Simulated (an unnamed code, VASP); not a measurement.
**GeW: VASP beside the unnamed code**

File POSCAR:

```
GeW
1.0
    0.0000000000      2.5776100000      2.5776100000
    2.5776100000      0.0000000000      2.5776100000
    2.5776100000      2.5776100000      0.0000000000
Ge W
1 1
Direct
    0.5000000000      0.5000000000      0.5000000000
    0.0000000000      0.0000000000      0.0000000000
```

The input INCAR.step1:

```
PREC = Accurate
ENCUT = 500
EDIFF = 1E-5
ISMEAR = -1
SIGMA = 0.05
LREAL = False
LASPH = True
NELM = 120
ALGO = Normal
ISIF = 2
LWAVE = True
LCHARG = False
NBANDS = 21
GGA = PE
GGA_COMPAT = False
KPAR = 8
```

File INCAR.step2:

```
PREC = Accurate
ENCUT = 500
EDIFF = 1E-6
ISMEAR = -1
SIGMA = 0.05
LREAL = False
LASPH = True
NELM = 120
ALGO = Normal
ISIF = 2
LWAVE = False
LCHARG = False
GGA = B3
LHFCALC = True
AEXX = 0.2
AGGAX = 0.72
AGGAC = 0.81
ALDAC = 0.19
PRECFOCK = Normal
NBANDS = 21
ISTART = 1
GGA_COMPAT = False
KPAR = 8
```

The input KPOINTS:

```
Automatic mesh
0
Gamma
  5 5 5
```

The input input:

```
crystal:
  lattice:
    - [0.0, 2.57761, 2.57761]
    - [2.57761, 0.0, 2.57761]
    - [2.57761, 2.57761, 0.0]
  atoms:
    - { symbol: Ge, position: [0.5, 0.5, 0.5] }
    - { symbol: W, position: [0.0, 0.0, 0.0] }
hamiltonian:
  xc: b3lyp
  pseudopotentials: { kind: paw }
kpoints:
  mp_grid: { grid: [5, 5, 5] }
scf:
  occupations: { method: fermi_dirac, width: 0.05 }
output:
  forces: true
  stress: true
  eigenvalues: true
```

Alike in both runs: task single point; functional B3LYP; k mesh 5 × 5 × 5; occupations fermi-dirac, width 0.05 eV; no spin polarisation.

|  | VASP | unnamed code |
| --- | --- | --- |
| version | VASP 6.6.1 | unnamed code |
| potentials or method | VASP PAW PBE potentials, release 64 (Ge_d, W_sv) | unnamed-code PAW |
| plane-wave cutoff (eV) | 500 | 420 |
| valence electrons in the cell | 28 | 28 |

```csv
,VASP,unnamed code,unnamed code less VASP
gap on the k mesh at the Fermi level (eV),none,none,-
pressure (GPa),2.1,1.8,-0.25
```

VASP's potentials were made for PBE, not for B3LYP. A gap of «none» marks a metal or a gap that the smearing closes.

The k mesh is coarse, so the values compare programs but aren't converged. Spin-orbit coupling is off throughout.

Cost of the runs:

- unnamed code: 9.9 s of wall time on 1 NVIDIA H100 GPU, with 2 threads of an AMD EPYC 7R13 (Zen 3).

Each time is that of a single run on a shared host, so it is rough. A run may also have computed things that aren't shown. The unnamed code was a development build.
